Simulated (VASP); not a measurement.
Runs of VASP 6.6.1 on CdTe. The structure is that of space group F-43m (No. 216), or close to it. The cells are those of the table. 

```csv
level,spin,cell,k mesh,cutoff (eV),grid for exact exchange (PRECFOCK),share of exact exchange,screening parameter,second try,gap on the mesh (eV),pressure (GPa),moment (μB)
PBE-based screened hybrid with 25 % exact exchange,off,"a = 4.533 Å, angles 60.0°, 2 atoms",4 × 4 × 4,520,Normal,0.25,0.3 1/Å,-,1.50,3.7,-
PBE0,"non-collinear, zero start, SOC","a = 4.533 Å, angles 60.0°, 2 atoms",3 × 3 × 3,520,Normal,0.25,-,-,-,4.0,0.00
r2SCAN,off,"a = 4.636 Å, angles 60.0°, 2 atoms",7 × 7 × 7,550,-,-,-,-,1.16,(c),-
B3LYP5,off,"a = 4.502 Å, angles 60.0°, 2 atoms",4 × 4 × 4,450,Normal,0.2,-,timeout,(a),(b),-
HSE06,"non-collinear, zero start, SOC","a = 4.533 Å, angles 60.0°, 2 atoms",3 × 3 × 3,520,Normal,0.25,0.2079 1/Å,-,-,4.2,0.00
```

Alike in all rows: potentials or basis VASP PAW PBE potentials, release 64 (Te, Cd).

Question: Fill in the values left out.

Answer: (a) 2.06; (b) 7.2; (c) 0.1.

Caveats: some runs use coarse meshes; the PAW data sets were made with another functional, which shifts forces and pressure a little; spin-orbit coupling is left out, which moves the levels of the heavy elements (at least some runs).

A k mesh can miss the band edges, and rows without SOC leave out spin-orbit coupling on Cd, Te.

Timing: 5 timed runs behind this (inputs of 2 atoms) took 70 s to 31 min of wall time each (median 12 min), on 1 to 8 MPI ranks of AMD EPYC 7R13 (Zen 3) or Intel Xeon Platinum 8375C (Ice Lake). For example: B3LYP5 single point, 70 s on 8 MPI ranks; HSE06 single point with spin-orbit coupling, 31 min on one MPI rank. Each time covers all that its run computed. The hosts were shared with other jobs.
